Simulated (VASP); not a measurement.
# Si3C2 (P6_3/mmc) in VASP: notebook, part 2 of 2

VASP 6.6.1. The steps go on from the part before.

## Step 4: Single point, PBE

INCAR

```
SYSTEM = Si3C2
ALGO = Normal
EDIFF = 1E-6
ENCUT = 520
GGA = PE
ISIF = 2
ISMEAR = 0
LASPH = .TRUE.
LCHARG = .FALSE.
LREAL = .FALSE.
LWAVE = .FALSE.
NBANDS = 31
NELM = 60
PREC = Accurate
SIGMA = 0.1
```

KPOINTS

```
k-points
0
G
  6 6 1
  0 0 0
```

POSCAR

```
Si3C2
1.0
    3.0987734086      0.0000000000      0.0000000000
   -1.5493867043      2.6836164924      0.0000000000
    0.0000000000      0.0000000000     16.3816035206
Si C
6 4
Direct
    0.3333333333      0.6666666667      0.2500000000
    0.3333333333      0.6666666667      0.5808264937
    0.3333333333      0.6666666667      0.9191735063
    0.6666666667      0.3333333333      0.0808264937
    0.6666666667      0.3333333333      0.4191735063
    0.6666666667      0.3333333333      0.7500000000
    0.3333333333      0.6666666667      0.0833830195
    0.3333333333      0.6666666667      0.4166169805
    0.6666666667      0.3333333333      0.5833830195
    0.6666666667      0.3333333333      0.9166169805
```

Launch:

```sh
$ cat potpaw_PBE.64/Si/POTCAR potpaw_PBE.64/C/POTCAR > POTCAR
$ mpirun -np 1 vasp_std > vasp.out
```

It took 18 s on 1 thread of Intel Xeon 6975P-C (Granite Rapids), shared host; peak memory 0.24 GiB.

The run converged. Its results:

| Item | Value |
| --- | --- |
| Free energy | -64.1657 eV |
| Pressure | -0.1 GPa |
| Band gap on the k mesh | zero (bands 20 and 21 overlap by 3.37 eV) |

Stress tensor (GPa, compression positive):
```
-0.12  0.00  0.00
 0.00 -0.12  0.00
 0.00  0.00  0.02
```

Levels at points of the mesh, in eV from the Fermi level:
```tsv
k point	band 17	band 18	band 19	band 20	band 21	band 22	band 23	band 24
(0.00, 0.00, 0.00)	-3.23	-2.95	-1.01	1.35	3.29	3.40	3.44	4.38
(0.50, 0.00, 0.00)	-4.38	-3.33	-3.05	-1.75	-0.53	0.78	1.08	1.49
```

Caveat: the k points lie up to 0.39 Å⁻¹ apart, too coarse for converged energies and pressures of a metal.

## Step 5: Single point, PBE

This run uses another cell than the first one, of 14.24 Å³/atom.

INCAR

```
SYSTEM = Si3C2
ALGO     = Normal         ! electronic algorithm
EDIFF    = 1E-6           ! SCF threshold, eV
ENCUT    = 520            ! plane-wave cutoff, eV
GGA      = PE             ! functional
ISIF     = 2              ! what is computed and relaxed
ISMEAR   = 0              ! smearing method
LASPH    = .TRUE.         ! aspherical terms in the spheres
LCHARG   = .FALSE.        ! write CHGCAR
LREAL    = .FALSE.        ! projectors in reciprocal space
LWAVE    = .FALSE.        ! write WAVECAR
NBANDS   = 31             ! bands
NELM     = 80             ! most SCF steps
PREC     = Accurate       ! precision mode
SIGMA    = 0.1            ! smearing width, eV
```

KPOINTS is that of step 4.

POSCAR

```
Si3C2
1.0
    2.7040217200      0.0000000000      0.0000000000
   -1.3520108600      2.3417515000      0.0000000000
    0.0000000000      0.0000000000     22.4935825300
Si C
6 4
Direct
    0.3333333300      0.6666666700      0.2500000000
    0.3333333300      0.6666666700      0.6500000000
    0.3333333300      0.6666666700      0.8500000000
    0.6666666700      0.3333333300      0.1500000000
    0.6666666700      0.3333333300      0.3500000000
    0.6666666700      0.3333333300      0.7500000000
    0.3333333300      0.6666666700      0.0500000000
    0.3333333300      0.6666666700      0.4500000000
    0.6666666700      0.3333333300      0.5500000000
    0.6666666700      0.3333333300      0.9500000000
```

Launch:

```sh
$ cat potpaw_PBE.64/Si/POTCAR potpaw_PBE.64/C/POTCAR > POTCAR
$ mpirun -np 1 vasp_std > vasp.out
```

Run time: 23 s. Hardware: 1 thread of Intel Xeon 6975P-C (Granite Rapids), shared host; peak memory 0.24 GiB.

Results (log left out):

```
Free energy            : -44.7577 eV
Pressure               : -12.3 GPa
Largest force          : 1.345 eV/Å
Band gap on the k mesh : zero (bands 20 and 21 overlap by 5.05 eV)
```

Forces on the atoms (eV/Å):
```
Si   0.000  0.000  0.000
Si   0.000  0.000 -1.345
Si   0.000  0.000  1.345
Si   0.000  0.000 -1.345
Si   0.000  0.000  1.345
Si   0.000  0.000  0.000
C    0.000  0.000  0.044
C    0.000  0.000 -0.044
C    0.000  0.000  0.044
C    0.000  0.000 -0.044
```

Stress tensor (GPa, compression positive):
```
-10.77   0.00   0.00
  0.00 -10.77   0.00
  0.00   0.00 -15.45
```

Levels at points of the mesh, in eV from the Fermi level:
```csv
k point,band 17,band 18,band 19,band 20,band 21,band 22,band 23,band 24
"(0.00, 0.00, 0.00)",2.72,3.47,3.47,3.47,3.47,3.80,3.80,3.80
"(0.50, 0.00, 0.00)",-2.74,-2.62,-1.68,-1.45,-0.86,0.38,0.93,1.69
```

Caveat: the k points lie up to 0.45 Å⁻¹ apart, too coarse for converged energies and pressures of a metal; forces of over 1 eV/Å act on the atoms, so gaps and moduli don't describe the material at rest.

## Step 6: Relaxation of cell and atoms, PBE

This run uses another cell than the first one, of 14.24 Å³/atom.

INCAR

```
ALGO     = Normal         # electronic algorithm
EDIFF    = 1E-6           # SCF threshold, eV
EDIFFG   = -0.04          # ionic threshold
ENCUT    = 600            # plane-wave cutoff, eV
GGA      = PE             # functional
IBRION   = 2              # ionic algorithm
ISIF     = 3              # what is computed and relaxed
ISMEAR   = 0              # smearing method
LASPH    = True           # aspherical terms in the spheres
LCHARG   = False          # write CHGCAR
LREAL    = False          # projectors in reciprocal space
LWAVE    = False          # write WAVECAR
NELM     = 80             # most SCF steps
NSW      = 90             # ionic steps
PREC     = Accurate       # precision mode
SIGMA    = 0.1            # smearing width, eV
```

KPOINTS

```
k-points
0
Gamma
  6 6 1
```

POSCAR is that of step 5.

Potentials or basis: VASP PAW PBE potentials, release 64 (Si, C).

Launch:

```sh
$ cat potpaw_PBE.64/Si/POTCAR potpaw_PBE.64/C/POTCAR > POTCAR
$ mpirun -np 1 vasp_std > vasp.out
```

It took 10 min on 1 thread of Intel Xeon 6975P-C (Granite Rapids), shared host; peak memory 0.32 GiB.

It converged, with:

```
Free energy                           : -64.1691 eV
Relaxed volume                        : 13.66 Å³/atom
Relaxed cell                          : a = 3.099 Å, b = 3.099 Å, c = 16.428 Å, α = 90.00°, β = 90.00°, γ = 120.00°
Space group after relaxing (to 0.1 Å) : P6_3/mmc (No. 194)
Energy gained by relaxing             : 1945.3 meV/atom
Ionic steps                           : 39
Pressure after relaxing               : -0.2 GPa
Largest force after relaxing          : 0.018 eV/Å
Band gap on the k mesh                : zero (bands 20 and 21 overlap by 3.34 eV)
```

Forces on the atoms (eV/Å):
```
Si   0.000  0.000  0.000
Si   0.000  0.000  0.018
Si   0.000  0.000 -0.018
Si   0.000  0.000  0.018
Si   0.000  0.000 -0.018
Si   0.000  0.000  0.000
C    0.000  0.000  0.015
C    0.000  0.000 -0.015
C    0.000  0.000  0.015
C    0.000  0.000 -0.015
```

Stress tensor (GPa, compression positive):
```
-0.12  0.00  0.00
 0.00 -0.12  0.00
 0.00  0.00 -0.37
```

Step by step:
```
step  energy change (eV)  largest force (eV/Å)  pressure (GPa)  volume (Å³)
   1              0.0000                1.2795          -12.78       142.43
   2             -1.6838                2.0240           -2.98       120.25
   3             -1.9728                2.4007            6.65       109.53
   4             -3.2849                2.6825           11.97       103.76
   5             -4.0663                1.9539           58.12        86.49
   6             -4.3719                2.0824           61.01        86.19
   7             -4.7293                1.8143           70.11        85.34
   8             -5.4970                1.5164           63.01        86.91
   9             -7.5870                1.5035           43.40        91.74
  10            -10.4330                1.9957           16.11       101.86
  11            -11.8408                2.4577          -11.54       123.96
  12            -11.9330                2.5068           -7.89       119.40
  13            -12.4587                2.5481           -8.34       120.74
  14            -13.8212                3.7762           -9.34       124.59
  15            -14.9860                3.5790           -9.14       131.33
  16            -16.4590                2.8836           -5.74       127.95
  17            -18.4296                0.4627            5.16       118.13
  18            -18.4295                0.3825            5.58       117.75
  19            -18.7180                0.3878            1.20       121.83
  20            -18.8283                0.6080           -2.76       126.07
  21            -18.9929                0.3291            0.97       124.56
  22            -19.0131                0.4202            5.16       123.11
  23            -19.0240                0.3489            3.45       123.67
  24            -19.1246                0.3902            2.37       126.80
  25            -19.2851                0.3726            1.59       131.12
  26            -19.3223                0.1672            2.16       139.45
  27            -19.3352                0.2121            1.91       137.80
  28            -19.3486                0.2959            1.59       135.50
  29            -19.3406                0.3374            1.50       133.32
  30            -19.3497                0.3060            1.56       135.11
  31            -19.3456                0.2266           -3.11       138.33
  32            -19.3658                0.2703           -0.72       136.62
  33            -19.3900                0.1992           -0.58       136.41
  34            -19.4255                0.1866           -0.10       135.76
  35            -19.4263                0.2035           -0.02       135.65
  36            -19.4401                0.1356            0.71       135.45
  37            -19.4430                0.0916            1.25       135.30
  38            -19.4483                0.0647            0.76       135.74
  39            -19.4527                0.0179           -0.20       136.62
```

Final structure:
```
Si C
1.0
     3.09879    0.00000    0.00000
    -1.54940    2.68364    0.00000
     0.00000    0.00000   16.42793
Si C
6 4
Direct
  0.33333 0.66667 0.25000
  0.33333 0.66667 0.58014
  0.33333 0.66667 0.91986
  0.66667 0.33333 0.08014
  0.66667 0.33333 0.41986
  0.66667 0.33333 0.75000
  0.33333 0.66667 0.08280
  0.33333 0.66667 0.41720
  0.66667 0.33333 0.58280
  0.66667 0.33333 0.91720
```

Levels at points of the mesh, in eV from the Fermi level:
```tsv
k point	band 18	band 19	band 20	band 21	band 22	band 23
(0.00, 0.00, 0.00)	-2.97	-1.07	1.26	3.28	3.38	3.42
(0.50, 0.00, 0.00)	-3.32	-3.11	-1.79	-0.53	0.79	1.05
```

Caveat: the k points lie up to 0.39 Å⁻¹ apart in the final cell, too coarse for converged energies and pressures of a metal; a cell axis changed by over 15 % at a fixed basis, so the end point is rough.

## Step 7: The runs side by side

```csv
task,cell,k mesh,cutoff (eV),gap on the mesh (eV),pressure (GPa),relaxed volume (Å³/atom),largest force (eV/Å)
relaxation of cell and atoms,"relaxed from a = 3.099, b = 3.099, c = 16.382 Å, angles 90.0, 90.0, 120.0°, 10 atoms, atomic positions A",12 × 12 × 4,600,none,0.0,13.36,0.01
single point,"a = 3.099, b = 3.099, c = 16.382 Å, angles 90.0, 90.0, 120.0°, 10 atoms, atomic positions A",6 × 6 × 1,520,none,-0.1,-,-
single point,"a = 2.704, b = 2.704, c = 22.494 Å, angles 90.0, 90.0, 120.0°, 10 atoms, atomic positions B",6 × 6 × 1,520,none,-12.3,-,1.35
relaxation of cell and atoms,"relaxed from a = 2.704, b = 2.704, c = 22.494 Å, angles 90.0, 90.0, 120.0°, 10 atoms, atomic positions B",6 × 6 × 1,600,none,-0.2,13.66,0.02
```

Alike in all rows: level PBE; potentials or basis VASP PAW PBE potentials, release 64 (Si, C); no spin polarisation; smearing gaussian 0.1 eV.

Caveats: some runs use coarse meshes; forces of over 1 eV/Å act on the atoms, so gaps and moduli don't describe the material at rest (at least some runs); a cell axis changed by over 15 % at a fixed basis, so the end point is rough (at least some runs).

Absolute energies hang on the potentials; compare differences alone.
